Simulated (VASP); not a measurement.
# B2As3 (P-3m1) in VASP: further runs, part 2 of 2

VASP 6.6.1.

### Step 4. Single point, PBE

INCAR

```
PREC = Accurate ; ENCUT = 520
EDIFF = 1E-6 ; ISMEAR = 0
SIGMA = 0.1 ; LREAL = F
LASPH = T ; NELM = 80
ALGO = Normal ; ISIF = 2
LWAVE = F ; LCHARG = F
GGA = PE ; NBANDS = 18
```

KPOINTS

```
regular mesh
0
Gamma
  12 12 6
```

POSCAR

```
B2As3
1.0
    3.3068085795      0.0000000000      0.0000000000
   -1.6534042898      2.8637802353      0.0000000000
    0.0000000000      0.0000000000      8.0282956515
B As
2 3
Direct
    0.3333333333      0.6666666667      0.2000620124
    0.6666666667      0.3333333333      0.7999379876
    0.0000000000      0.0000000000      0.0000000000
    0.3333333333      0.6666666667      0.6887077288
    0.6666666667      0.3333333333      0.3112922712
```

Potentials or basis: VASP PAW PBE potentials, release 64 (B, As).

On the command line:

```console
cat potpaw_PBE.64/B/POTCAR potpaw_PBE.64/As/POTCAR > POTCAR
mpirun -np 1 vasp_std > vasp.out
```

OUTCAR:

```text
PREC = Accurate
   ENCUT = 520
   EDIFF = 1E-6
   ISMEAR = 0
   LREAL = F
   LASPH = T
   NELM = 80
   ISIF = 2
   GGA = PE

 ion  position               nearest neighbor table
   1  0.333  0.667  0.200-   5 2.11   5 2.11   5 2.11   3 2.49   3 2.49   3 2.49
   2  0.667  0.333  0.800-   4 2.11   4 2.11   4 2.11   3 2.49   3 2.49   3 2.49
   3  0.000  0.000  0.000-   1 2.49   2 2.49   2 2.49   1 2.49   2 2.49   1 2.49
   4  0.333  0.667  0.689-   2 2.11   2 2.11   2 2.11
   5  0.667  0.333  0.311-   1 2.11   1 2.11   1 2.11

  LATTYP: Found a hexagonal cell.
 ALAT       =     3.3068085795
 C/A-ratio  =     2.4278077967

  Lattice vectors:

 A1 = (   3.3068085795,   0.0000000000,   0.0000000000)
 A2 = (  -1.6534042898,   2.8637802353,   0.0000000000)
 A3 = (   0.0000000000,   0.0000000000,   8.0282956515)

Analysis of symmetry for initial positions (statically):
=====================================================================
 Subroutine PRICEL returns:
 Original cell was already a primitive cell.

 Routine SETGRP: Setting up the symmetry group for a
 hexagonal supercell.

 Subroutine GETGRP returns: Found 12 space group operations
 (whereof 12 operations were pure point group operations)
 out of a pool of 24 trial point group operations.

The static configuration has the point symmetry D_3d.

Analysis of symmetry for dynamics (positions and initial velocities):
=====================================================================
 Subroutine PRICEL returns:
 Original cell was already a primitive cell.

 Routine SETGRP: Setting up the symmetry group for a
 hexagonal supercell.

 Subroutine GETGRP returns: Found 12 space group operations
 (whereof 12 operations were pure point group operations)
[... 119 lines left out ...]
   NELECT =      21.0000    total number of electrons
   NUPDOWN=      -1.0000    fix difference up-down
   EMIN   =  10.00;   EMAX   =-10.00  energy-range for DOS
   EFERMI =   0.00;   METHOD = LEGACY
   ISMEAR =     0;   SIGMA  =   0.10  broadening in eV -4-tet -1-fermi 0-gaus
   EFERMI_NEDOS =   21; number of points for ismear=-14 and -15
   IALGO  =     38    algorithm
   IMIX   =      4    mixing-type and parameters
     AMIX     =   0.40;   BMIX     =  1.00
     AMIX_MAG =   1.60;   BMIX_MAG =  1.00
  volume/ion in A,a.u.               =      15.21       102.61
  Fermi-wavevector in a.u.,A,eV,Ry     =   1.066164  2.014757 15.465811  1.136705
  Thomas-Fermi vector in A             =   2.201739
   LORBIT       =      0    0 simple, 1 ext, 2 COOP (PROOUT), +10 PAW based schemes
   GGA     = PE    functional components
   LHFCALC =     F    Hartree Fock is set to
   AEXX    =    0.0000 exact exchange contribution
   IVDW    =     0    specifies the selected vdW correction
   LEPSILON=     F    determine dielectric tensor
   LRPA    =     F    only Hartree local field effects (RPA)
 non-spin polarized calculation
 Gauss-broadening in eV      SIGMA  =   0.10
  energy-cutoff  :      520.00
  volume of cell :       76.03
 maximum number of plane-waves:      2070
 NGX is ok and might be reduce to    28

 number of electron      20.9999999 magnetization

 Free energy of the ion-electron system (eV)
  ---------------------------------------------------
  ext. energy  EPLUGINS =         0.00000000
  ---------------------------------------------------
  free energy    TOTEN  =       -24.71864149 eV

  energy without entropy =      -24.71568592  energy(sigma->0) =      -24.71716370

 E-fermi :   5.7802     XC(G=0): -10.5431

 val. band max:        5.7662300398   @ k =   0.3333   0.0833   0.5000
 cond. band min:       5.8163316661   @ k =  -0.0833   0.4167   0.3333
 fundamental gap:      0.0501016263
 Fermi energy:         5.7801884029

 k-point     1 :       0.0000    0.0000    0.0000
  band No.  band energies     occupation
      1      -9.5678      2.00000
      2      -8.1559      2.00000
      3      -6.1275      2.00000
      4      -0.0305      2.00000
      5       1.8055      2.00000
      6       5.3399      2.00000
[... 481 lines left out ...]
      5       2.0063      2.00000
      6       3.0420      2.00000
[... 10 lines left out ...]
     17      12.0015      0.00000
     18      12.2993      0.00000

 [... further k-points ...]
[... 5 lines left out ...]
  --------------------------------------------------------------------------------------
  -------------------------------------------------------------------------------------
  Total        0.1816516      0.1816516      0.1429827     -0.0000000     -0.0000000     -0.0000000
  in kB        3.8280504      3.8280504      3.0131585     -0.0000000     -0.0000000     -0.0000000
  external PRESSURE =       3.5564198 kB  Pullay stress =       0.0000000 kB

 VOLUME and BASIS-vectors are now :
 -----------------------------------------------------------------------------
  energy-cutoff  :      520.00
  volume of cell :       76.03
      direct lattice vectors                 reciprocal lattice vectors
     3.306808580  0.000000000  0.000000000     0.302406376  0.174594403  0.000000000
    -1.653404290  2.863780235  0.000000000     0.000000000  0.349188806  0.000000000
     0.000000000  0.000000000  8.028295652     0.000000000  0.000000000  0.124559439

 POSITION                                       TOTAL-FORCE (eV/Angst)
 -----------------------------------------------------------------------------------
     -0.00000      1.90919      1.60616        -0.000000      0.000000     -0.038975
      1.65340      0.95459      6.42214        -0.000000     -0.000000      0.038975
      0.00000      0.00000      0.00000        -0.000000      0.000000      0.000000
     -0.00000      1.90919      5.52915         0.000000      0.000000     -0.056157
      1.65340      0.95459      2.49915         0.000000      0.000000      0.056157
 -----------------------------------------------------------------------------------
    total drift:                                0.000000     -0.000000     -0.000000

  FREE ENERGIE OF THE ION-ELECTRON SYSTEM (eV)
  ---------------------------------------------------
  free  energy   TOTEN  =       -24.7186414906 eV

  energy  without entropy=      -24.7156859173  energy(sigma->0) =      -24.71716370
```

OSZICAR:

```text
N       E                     dE             d eps       ncg     rms          rms(c)
DAV:   1     0.574448043931E+02    0.57445E+02   -0.87388E+03  3600   0.985E+02
DAV:   2    -0.222938675681E+02   -0.79739E+02   -0.77147E+02  4824   0.164E+02
DAV:   3    -0.260475324038E+02   -0.37537E+01   -0.37087E+01  4514   0.338E+01
DAV:   4    -0.260779553871E+02   -0.30423E-01   -0.30362E-01  4984   0.317E+00
DAV:   5    -0.260782308406E+02   -0.27545E-03   -0.27530E-03  4664   0.280E-01    0.725E+00
DAV:   6    -0.247406218545E+02    0.13376E+01   -0.32106E+00  4118   0.893E+00    0.310E+00
DAV:   7    -0.247264418683E+02    0.14180E-01   -0.58748E-01  4886   0.390E+00    0.157E+00
DAV:   8    -0.247201133925E+02    0.63285E-02   -0.62203E-02  4382   0.139E+00    0.270E-01
DAV:   9    -0.247186543927E+02    0.14590E-02   -0.49402E-03  4442   0.423E-01    0.115E-01
DAV:  10    -0.247186247008E+02    0.29692E-04   -0.17336E-03  4448   0.193E-01    0.602E-02
DAV:  11    -0.247186431840E+02   -0.18483E-04   -0.17466E-04  4404   0.861E-02    0.104E-02
DAV:  12    -0.247186416485E+02    0.15354E-05   -0.21303E-05  4260   0.279E-02    0.641E-03
DAV:  13    -0.247186414906E+02    0.15798E-06   -0.33050E-06  4260   0.962E-03
   1 F= -.24718641E+02 E0= -.24717164E+02  d E =-.295557E-02
```

Run time: 1.8 min. Hardware: 1 thread of Intel Xeon Platinum 8488C (Sapphire Rapids), shared host; peak memory 0.27 GiB.

Results:

| Property | Result |
| --- | --- |
| Free energy | -24.7186 eV |
| Pressure | 0.4 GPa |
| Largest force | 0.056 eV/Å |
| Band gap on the k mesh | zero (an odd number of electrons rules out a gap without spin polarisation) |

Forces on the atoms (eV/Å):
```
B    0.000  0.000 -0.039
B    0.000  0.000  0.039
As   0.000  0.000  0.000
As   0.000  0.000 -0.056
As   0.000  0.000  0.056
```

Caveat: this functional lacks dispersion, which binds layers or chains, so the pressure and a relaxed spacing across them are unreliable; an odd number of electrons without spin polarisation forces a metal; a magnetic or distorted state may lie lower.

### Step 5. The runs side by side

| cell | k mesh | gap on the mesh (eV) | pressure (GPa) | largest force (eV/Å) |
| --- | --- | --- | --- | --- |
| a = 3.308, b = 3.308, c = 8.027 Å, angles 90.0, 90.0, 120.0°, 5 atoms, atomic positions A | 12 × 12 × 8 | none | 0.4 | 0.06 |
| a = 3.326, b = 3.326, c = 7.906 Å, angles 90.0, 90.0, 120.0°, 5 atoms, atomic positions B | 6 × 6 × 4 | none | 0.4 | 0.07 |
| a = 3.307, b = 3.307, c = 8.028 Å, angles 90.0, 90.0, 120.0°, 5 atoms, atomic positions C | 12 × 12 × 6 | none | 0.4 | 0.06 |

Alike in all rows: task single point; level PBE; potentials or basis VASP PAW PBE potentials, release 64 (B, As); no spin polarisation; cutoff (eV) 520; smearing gaussian 0.1 eV.

Caveats: some runs use coarse meshes; this functional lacks dispersion, which binds layers or chains, so the pressure and a relaxed spacing across them are unreliable; an odd number of electrons without spin polarisation forces a metal; a magnetic or distorted state may lie lower.

Absolute energies hang on the potentials; compare differences alone.

The gap in the log of VASP goes by the Fermi energy; the results here count the filled bands.